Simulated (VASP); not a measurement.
# WS2 in VASP: a series of runs

The runs below take WS2 through single point, with r2SCAN, PBE.

All numbers are computed with VASP 6.6.1; they aren't measurements. Logs are shortened: lines on timing, memory, paths and dates and some standing lists are left out, and cuts for length are marked.

### 1 The cell of the first run

The cell holds a slab with vacuum, 3 atoms: a = 3.180 Å, b = 3.180 Å, c = 30.833 Å, α = 90.00°, β = 90.00°, γ = 120.00°.

### 2 Single point, r2SCAN

POSCAR reads:

```
WS2
1.0
    3.1803123180      0.0000000000      0.0000000000
   -1.5901561590      2.7542312593      0.0000000000
    0.0000000000      0.0000000000     30.8325707176
W S
1 2
Direct
    0.3333333333      0.6666666667      0.2918991116
    0.6666666667      0.3333333333      0.3424814092
    0.6666666667      0.3333333333      0.2413168140
```

INCAR.step1 reads:

```
PREC     = Accurate       # precision mode
ENCUT    = 520            # plane-wave cutoff, eV
ISMEAR   = 0              # smearing method
SIGMA    = 0.01           # smearing width, eV
LREAL    = False          # projectors in reciprocal space
LASPH    = True           # aspherical terms in the spheres
NELM     = 80             # most SCF steps
LDIPOL   = True         
IDIPOL   = 3            
DIPOL    = 0.5 0.5 0.292
NBANDS   = 20             # bands
GGA      = PE             # functional
ALGO     = Normal         # electronic algorithm
EDIFF    = 1E-4           # SCF threshold, eV
LWAVE    = True           # write WAVECAR
LCHARG   = False          # write CHGCAR
```

INCAR.step2 reads:

```
PREC     = Accurate       # precision mode
ENCUT    = 520            # plane-wave cutoff, eV
EDIFF    = 1E-7           # SCF threshold, eV
ISMEAR   = 0              # smearing method
SIGMA    = 0.01           # smearing width, eV
LREAL    = False          # projectors in reciprocal space
LASPH    = True           # aspherical terms in the spheres
NELM     = 80             # most SCF steps
ALGO     = Normal         # electronic algorithm
ISIF     = 2              # what is computed and relaxed
LWAVE    = False          # write WAVECAR
LCHARG   = False          # write CHGCAR
LDIPOL   = True         
IDIPOL   = 3            
DIPOL    = 0.5 0.5 0.292
METAGGA  = R2SCAN         # meta-GGA
LMIXTAU  = True         
NBANDS   = 20             # bands
ISTART   = 1
```

KPOINTS reads:

```
Automatic mesh
0
Gamma
  9 9 1
```

Potentials or basis: VASP PAW PBE potentials, release 64 (W_sv, S).

On the command line:

```sh
$ cat potpaw_PBE.64/W_sv/POTCAR potpaw_PBE.64/S/POTCAR > POTCAR
$ cp INCAR.step1 INCAR
$ mpirun -np 1 vasp_std > vasp.out
$ cp INCAR.step2 INCAR
$ mpirun -np 1 vasp_std > vasp.out
```

OUTCAR:

```text
PREC = Accurate
   ENCUT = 520
   EDIFF = 1E-7
   ISMEAR = 0
   LREAL = False
   LASPH = True
   NELM = 80
   ISIF = 2
   METAGGA = R2SCAN
   ISTART = 1

 ion  position               nearest neighbor table
   1  0.333  0.667  0.292-   2 2.41   3 2.41   2 2.41   3 2.41   2 2.41   3 2.41
   2  0.667  0.333  0.342-   1 2.41   1 2.41   1 2.41
   3  0.667  0.333  0.241-   1 2.41   1 2.41   1 2.41

  LATTYP: Found a hexagonal cell.
 ALAT       =     3.1803123180
 C/A-ratio  =     9.6948247954

  Lattice vectors:

 A1 = (   3.1803123180,   0.0000000000,   0.0000000000)
 A2 = (  -1.5901561590,   2.7542312593,   0.0000000000)
 A3 = (   0.0000000000,   0.0000000000,  30.8325707176)

Analysis of symmetry for initial positions (statically):
=====================================================================
 Subroutine PRICEL returns:
 Original cell was already a primitive cell.

 Routine SETGRP: Setting up the symmetry group for a
 hexagonal supercell.

 Subroutine GETGRP returns: Found 12 space group operations
 (whereof  6 operations were pure point group operations)
 out of a pool of 24 trial point group operations.

The static configuration has the point symmetry C_3v.
 The point group associated with its full space group is D_3h.

Analysis of symmetry for dynamics (positions and initial velocities):
=====================================================================
 Subroutine PRICEL returns:
 Original cell was already a primitive cell.

 Routine SETGRP: Setting up the symmetry group for a
 hexagonal supercell.

 Subroutine GETGRP returns: Found 12 space group operations
 (whereof  6 operations were pure point group operations)
 out of a pool of 24 trial point group operations.

The dynamic configuration has the point symmetry C_3v.
 The point group associated with its full space group is D_3h.

 Subroutine INISYM returns: Found 12 space group operations
 (whereof  6 operations are pure point group operations),
 and found     1 'primitive' translations

----------------------------------------------------------------------------------------

                                     Primitive cell

  volume of cell :     270.0722

  direct lattice vectors                    reciprocal lattice vectors
     3.180312318  0.000000000  0.000000000     0.314434527  0.181538859  0.000000000
    -1.590156159  2.754231259  0.000000000     0.000000000  0.363077718  0.000000000
     0.000000000  0.000000000 30.832570718     0.000000000  0.000000000  0.032433235

  length of vectors
     3.180312318  3.180312318 30.832570718     0.363077718  0.363077718  0.032433235

  position of ions in fractional coordinates (direct lattice)
     0.333333333  0.666666667  0.291899112
     0.666666667  0.333333333  0.342481409
     0.666666667  0.333333333  0.241316814

  ion indices of the primitive-cell ions
   primitive index   ion index
                 1           1
                 2           2
                 3           3

----------------------------------------------------------------------------------------

 KPOINTS: Automatic mesh

Automatic generation of k-mesh.
 Grid dimensions read from file:
 generate k-points for:    9    9    1

 Generating k-lattice:

  Cartesian coordinates                     Fractional coordinates (reciprocal lattice)
     0.034937170  0.020170984  0.000000000     0.111111111 -0.000000000  0.000000000
     0.000000000  0.040341969  0.000000000     0.000000000  0.111111111  0.000000000
     0.000000000  0.000000000  0.032433235     0.000000000  0.000000000  1.000000000

  Length of vectors
     0.040341969  0.040341969  0.032433235

  Shift w.r.t. Gamma in fractional coordinates (k-lattice)
     0.000000000  0.000000000  0.000000000

 Subroutine IBZKPT returns following result:
 ===========================================

 Found     12 irreducible k-points:

 Following reciprocal coordinates:
            Coordinates               Weight
  0.000000  0.000000  0.000000      1.000000
  0.111111 -0.000000  0.000000      6.000000
  0.222222 -0.000000  0.000000      6.000000
  0.333333 -0.000000  0.000000      6.000000
  0.444444 -0.000000  0.000000      6.000000
  0.111111  0.111111  0.000000      6.000000
  0.222222  0.111111  0.000000     12.000000
  0.333333  0.111111  0.000000     12.000000
  0.444444  0.111111  0.000000      6.000000
  0.222222  0.222222  0.000000      6.000000
  0.333333  0.222222  0.000000     12.000000
  0.333333  0.333333  0.000000      2.000000
   k-points           NKPTS =     12   k-points in BZ     NKDIM =     12   number of bands    NBANDS=     20
   number of dos      NEDOS =    301   number of ions     NIONS =      3
   total plane-waves  NPLWV = 138240
   dimension x,y,z NGX =    24 NGY =   24 NGZ =  240
   dimension x,y,z NGXF=    48 NGYF=   48 NGZF=  480
   ions per type =               1   2
   NGX,Y,Z   is equivalent  to a cutoff of  12.55, 12.55, 12.94 a.u.
   NGXF,Y,Z  is equivalent  to a cutoff of  25.09, 25.09, 25.88 a.u.
 SYSTEM =  unknown system
   PREC   = accura    normal or accurate (medium, high low for compatibility)
   ISTART =      1    job   : 0-new  1-cont  2-samecut
   ICHARG =      0    charge: 1-file 2-atom 10-const
   ISPIN  =      1    spin polarized calculation?
   LNONCOLLINEAR =      F non collinear calculations
   LSORBIT =      F    spin-orbit coupling
   LASPH  =      T    aspherical Exc in radial PAW
   ENCUT  =  520.0 eV  38.22 Ry    6.18 a.u.   5.91  5.91 57.33*2*pi/ulx,y,z
   NELM   =     80;   NELMIN=  2; NELMDL=  0     # of ELM steps
   EDIFF  = 0.1E-06   stopping-criterion for ELM
   LREAL  =      F    real-space projection
   EDIFFG = 0.1E-05   stopping-criterion for IOM
   NSW    =      0    number of steps for IOM
   IBRION =     -1    ionic relax: 0-MD 1-quasi-New 2-CG
   NFREE  =      0    steps in history (QN), initial steepest desc. (CG)
   ISIF   =      2    stress and relaxation
   ISYM   =      2    0-nonsym 1-usesym 2-fastsym
   POTIM  = 0.5000    time-step for ionic-motion
   TEBEG  =    0.0;   TEEND  =   0.0 temperature during run
   PSTRESS=    0.0 pullay stress
   NELECT =      26.0000    total number of electrons
   NUPDOWN=      -1.0000    fix difference up-down
   EMIN   =  10.00;   EMAX   =-10.00  energy-range for DOS
   EFERMI =   0.00;   METHOD = LEGACY
   ISMEAR =     0;   SIGMA  =   0.01  broadening in eV -4-tet -1-fermi 0-gaus
   EFERMI_NEDOS =   21; number of points for ismear=-14 and -15
   IALGO  =     38    algorithm
   IMIX   =      4    mixing-type and parameters
     AMIX     =   0.40;   BMIX     =  1.00
     AMIX_MAG =   1.60;   BMIX_MAG =  1.00
  volume/ion in A,a.u.               =      90.02       607.51
  Fermi-wavevector in a.u.,A,eV,Ry     =   0.750308  1.417876  7.659555  0.562961
  Thomas-Fermi vector in A             =   1.847028
   LORBIT       =      0    0 simple, 1 ext, 2 COOP (PROOUT), +10 PAW based schemes
   METAGGA = R2SCAN    functional components
   LHFCALC =     F    Hartree Fock is set to
   AEXX    =    0.0000 exact exchange contribution
   IVDW    =     0    specifies the selected vdW correction
   LEPSILON=     F    determine dielectric tensor
   LRPA    =     F    only Hartree local field effects (RPA)
 non-spin polarized calculation
 Gauss-broadening in eV      SIGMA  =   0.01
  energy-cutoff  :      520.00
  volume of cell :      270.07
 maximum number of plane-waves:      7306
 NGX is ok and might be reduce to    24
   NGX = 11   NGY = 11   NGZ =115

 dipolmoment           0.000000      0.000000      0.000000 electrons x Angstroem

 number of electron      26.0000000 magnetization

 dipolmoment           0.000000      0.000000     -0.000000 electrons x Angstroem

 Free energy of the ion-electron system (eV)
  ---------------------------------------------------
  ext. energy  EPLUGINS =         0.00000000
  ---------------------------------------------------
  free energy    TOTEN  =       -70.03969122 eV

  energy without entropy =      -70.03969122  energy(sigma->0) =      -70.03969122

 E-fermi :  -3.2351     XC(G=0):  -2.5307

 val. band max:       -3.4146121161   @ k =   0.0000   0.0000   0.0000
 cond. band min:      -1.4957075086   @ k =   0.3333   0.3333   0.0000
 fundamental gap:      1.9189046075
 Fermi energy:        -3.2350656833

 k-point     1 :       0.0000    0.0000    0.0000
  band No.  band energies     occupation
      1     -79.3794      2.00000
      2     -42.9679      2.00000
      3     -42.8128      2.00000
      4     -42.8128      2.00000
      5     -18.9114      2.00000
      6     -17.1730      2.00000
[... 12 lines left out ...]
     19       2.4769      0.00000
     20       2.5371      0.00000

 k-point     2 :       0.1111   -0.0000    0.0000
  band No.  band energies     occupation
      1     -79.3771      2.00000
      2     -42.9600      2.00000
      3     -42.8558      2.00000
      4     -42.8228      2.00000
      5     -18.7014      2.00000
      6     -17.0985      2.00000
[... 12 lines left out ...]
     19       2.7216      0.00000
     20       2.8727      0.00000

 k-point     3 :       0.2222   -0.0000    0.0000
  band No.  band energies     occupation
      1     -79.3714      2.00000
      2     -42.9632      2.00000
      3     -42.9400      2.00000
      4     -42.8479      2.00000
      5     -18.1300      2.00000
      6     -16.8975      2.00000
[... 12 lines left out ...]
     19       3.4339      0.00000
     20       3.6054      0.00000

 k-point     4 :       0.3333   -0.0000    0.0000
  band No.  band energies     occupation
      1     -79.3649      2.00000
      2     -43.0830      2.00000
      3     -42.9170      2.00000
      4     -42.8762      2.00000
      5     -17.3813      2.00000
      6     -16.6422      2.00000
[... 153 lines left out ...]
 k-point    11 :       0.3333    0.2222    0.0000
  band No.  band energies     occupation
      1     -79.3588      2.00000
      2     -43.1173      2.00000
      3     -42.9816      2.00000
      4     -42.8955      2.00000
      5     -16.5505      2.00000
      6     -16.3341      2.00000
[... 12 lines left out ...]
     19       5.1013      0.00000
     20       6.1929      0.00000

 k-point    12 :       0.3333    0.3333    0.0000
  band No.  band energies     occupation
      1     -79.3577      2.00000
      2     -43.0804      2.00000
      3     -43.0447      2.00000
      4     -42.8915      2.00000
      5     -16.3849      2.00000
      6     -16.2627      2.00000
[... 12 lines left out ...]
     19       4.0435      0.00000
     20       6.5704      0.00000

------------------------ aborting loop because EDIFF is reached ----------------------------------------

 vacuum level on the upper side and lower side of the slab       (xc-potential included)         0.001         0.000

  FORCE on cell =-STRESS in cart. coord.  units (eV):
  Direction    XX          YY          ZZ          XY          YZ          ZX
  --------------------------------------------------------------------------------------
  -------------------------------------------------------------------------------------
  Total        0.0981803      0.0981803      0.0324330      0.0000000     -0.0000000      0.0000000
  in kB        0.5824451      0.5824451      0.1924057      0.0000000     -0.0000000      0.0000000
  external PRESSURE =       0.4524320 kB  Pullay stress =       0.0000000 kB

 VOLUME and BASIS-vectors are now :
 -----------------------------------------------------------------------------
  energy-cutoff  :      520.00
  volume of cell :      270.07
      direct lattice vectors                 reciprocal lattice vectors
     3.180312318  0.000000000  0.000000000     0.314434527  0.181538859  0.000000000
    -1.590156159  2.754231259  0.000000000     0.000000000  0.363077718  0.000000000
     0.000000000  0.000000000 30.832570718     0.000000000  0.000000000  0.032433235

 POSITION                                       TOTAL-FORCE (eV/Angst)
 -----------------------------------------------------------------------------------
     -0.00000      1.83615      9.00000         0.000000     -0.000000      0.000000
      1.59016      0.91808     10.55958        -0.000000      0.000000      0.017117
      1.59016      0.91808      7.44042        -0.000000      0.000000     -0.017117
 -----------------------------------------------------------------------------------
    total drift:                                0.000001      0.000000     -0.000059

  FREE ENERGIE OF THE ION-ELECTRON SYSTEM (eV)
  ---------------------------------------------------
  free  energy   TOTEN  =       -70.0396912239 eV

  energy  without entropy=      -70.0396912239  energy(sigma->0) =      -70.03969122

 vacuum level on the upper side and lower side of the slab         2.480         2.480
```

Wall time 5.8 min (1 thread of Intel Xeon Platinum 8488C (Sapphire Rapids), shared host); peak memory 0.41 GiB.

Results:

```
Free energy            : -70.0397 eV
Largest force          : 0.017 eV/Å
Band gap on the k mesh : 1.92 eV (least direct gap 1.93 eV)
```

Forces on the atoms (eV/Å):
```
W    0.000  0.000  0.000
S    0.000  0.000  0.017
S    0.000  0.000 -0.017
```

Levels at points of the mesh, in eV from the valence-band top:
| k point | band 9 | band 10 | band 11 | band 12 | band 13 | band 14 | band 15 | band 16 | band 17 | band 18 |
| --- | --- | --- | --- | --- | --- | --- | --- | --- | --- | --- |
| (0.00, 0.00, 0.00) | -3.06 | -2.23 | -1.77 | -1.77 | 0.00 | 3.08 | 3.08 | 3.24 | 3.24 | 5.61 |

Caveat: the PAW data sets were made with another functional, which shifts forces and pressure a little; spin-orbit coupling is left out, which moves the levels of the heavy elements.

### 3 Single point, PBE, non-collinear spin, zero start, spin-orbit coupling

INCAR reads:

```
PREC = Accurate
ENCUT = 520
EDIFF = 1E-7
ISMEAR = 0
SIGMA = 0.01
LREAL = False
LASPH = True
NELM = 150
ALGO = Normal
ISIF = 2
LWAVE = False
LCHARG = False
MAGMOM = 0 0 0 0 0 0 0 0 0
LORBIT = 11
LSORBIT = True
GGA_COMPAT = False
LORBMOM = True
LMAXMIX = 4
LDIPOL = True
IDIPOL = 3
DIPOL = 0.5 0.5 0.292
GGA = PE
NBANDS = 39
```

KPOINTS reads:

```
Automatic mesh
0
Gamma
  6 6 1
```

POSCAR is that of step 2.

Potentials or basis: VASP PAW PBE potentials, release 64 (W_sv, S).

On the command line:

```sh
$ cat potpaw_PBE.64/W_sv/POTCAR potpaw_PBE.64/S/POTCAR > POTCAR
$ mpirun -np 1 vasp_ncl > vasp.out
```

It took 9.1 min on 1 thread of Intel Xeon Platinum 8488C (Sapphire Rapids), shared host; peak memory 0.91 GiB.

Results (log left out):

```
Free energy                                           : -24.4235 eV
Largest force                                         : 0.312 eV/Å
Net moment                                            : 0.00 μB per cell
Valence electrons inside the program's atomic spheres : W 12.04; S 3.72
```

Forces in eV/Å, atoms in the order of the input:
```
W    0.000  0.000  0.000
S    0.000  0.000  0.312
S    0.000  0.000 -0.312
```

Moments on the atoms (μB; x, y, z):
```
W   0.00 0.00 0.00
S   0.00 0.00 0.00
S   0.00 0.00 0.00
```

Caveat: the k points lie up to 0.38 Å⁻¹ apart.
